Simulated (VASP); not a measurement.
Set up this calculation in VASP 6.6.1, as the native input.

```
Task                   : single point
Functional             : PBE
Potentials or basis    : VASP PAW PBE potentials, release 64 (Cu, Au)
Cutoff                 : 520 eV
k mesh                 : 6 × 6 × 1
Occupations            : gaussian, width 0.1 eV
Spin                   : no spin polarisation
Dipole correction      : yes
Further INCAR settings : ALGO = Normal; EDIFF = 1e-06; NBANDS = 24; NELMDL = -8
```

The structure of Cu2Au lies in POSCAR:

```
Cu2Au
1.0
    2.6926429962      0.0000000000      0.0000000000
    0.0000000000      2.6926429962      0.0000000000
    0.0000000000      0.0000000000     30.6614840800
Cu Au
2 1
Direct
    1.0000000000      0.5000000000      0.3668413751
    0.5000000000      1.0000000000      0.2202143576
    1.0000000000      0.0000000000      0.2935278663
```

The cell was generated, and may not be a known phase.

The input as run:

INCAR

```
PREC = Accurate
ENCUT = 520
EDIFF = 1E-6
ISMEAR = 0
SIGMA = 0.1
LREAL = F
LASPH = T
NELM = 120
ALGO = Normal
ISIF = 2
LWAVE = F
LCHARG = F
LDIPOL = T
IDIPOL = 3
DIPOL = 0.5 0.5 0.294
GGA = PE
NBANDS = 24
GGA_COMPAT = F
NELMDL = -8
```

KPOINTS

```
Automatic mesh
0
Gamma
  6 6 1
```

Potentials or basis: VASP PAW PBE potentials, release 64 (Cu, Au).

The run is started by

```sh
$ cat potpaw_PBE.64/Cu/POTCAR potpaw_PBE.64/Au/POTCAR > POTCAR
$ mpirun -np 1 vasp_std > vasp.out
```

It gave:

```
Largest force          : 0.132 eV/Å
Band gap on the k mesh : zero (an odd number of electrons rules out a gap without spin polarisation)
```

Caveat: the k points lie up to 0.39 Å⁻¹ apart, too coarse for converged energies and pressures of a metal; spin-orbit coupling is left out, which moves the levels of the heavy elements.

Wall time 2.2 min on 1 thread of Intel Xeon 8481C, with other jobs on the host, peak memory 0.32 GiB.
